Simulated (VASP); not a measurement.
TaSb (rocksalt type): single point with PBE

Crystal: TaSb (rocksalt type).

```xyz
2
Lattice="0.0000 2.8264 2.8264 2.8264 0.0000 2.8264 2.8264 2.8264 0.0000" Properties=species:S:1:pos:R:3 pbc="T T T"
Ta    0.0000    0.0000    0.0000
Sb    2.8264    2.8264    2.8264
```

* Program: VASP 6.6.1
* Task: single point
* Functional: PBE
* Potentials or basis: VASP PAW PBE potentials, release 64 (Ta_pv, Sb)
* Cutoff: 520 eV
* k mesh: 12 × 12 × 12
* Occupations: fermi-dirac, width 0.05 eV
* Spin: no spin polarisation
* Dipole correction: no
* Further INCAR settings: ALGO = Normal; EDIFF = 1e-06; NBANDS = 15

The pressure is 0.1 GPa. The band gap on the k mesh is zero (bands 8 and 9 overlap by 1.47 eV).

Levels at points of the mesh, in eV from the Fermi level:
```csv
k point,band 4,band 5,band 6,band 7,band 8,band 9,band 10,band 11,band 12,band 13
"(0.00, 0.00, 0.00)",-12.42,-1.20,-1.20,-1.20,-0.62,-0.62,0.44,0.44,0.44,4.51
"(0.50, 0.00, 0.00)",-9.89,-6.94,-3.74,-3.74,0.52,0.52,0.73,3.07,5.41,5.41
"(0.50, 0.50, 0.00)",-10.33,-4.91,-2.74,-1.91,-1.91,0.21,0.22,1.21,1.21,3.86
```

Wall time 40 s on 1 thread of Intel Xeon 8481C (shared host), peak memory 0.2 GiB.

Caveat: spin-orbit coupling is left out, which moves the levels of the heavy elements.
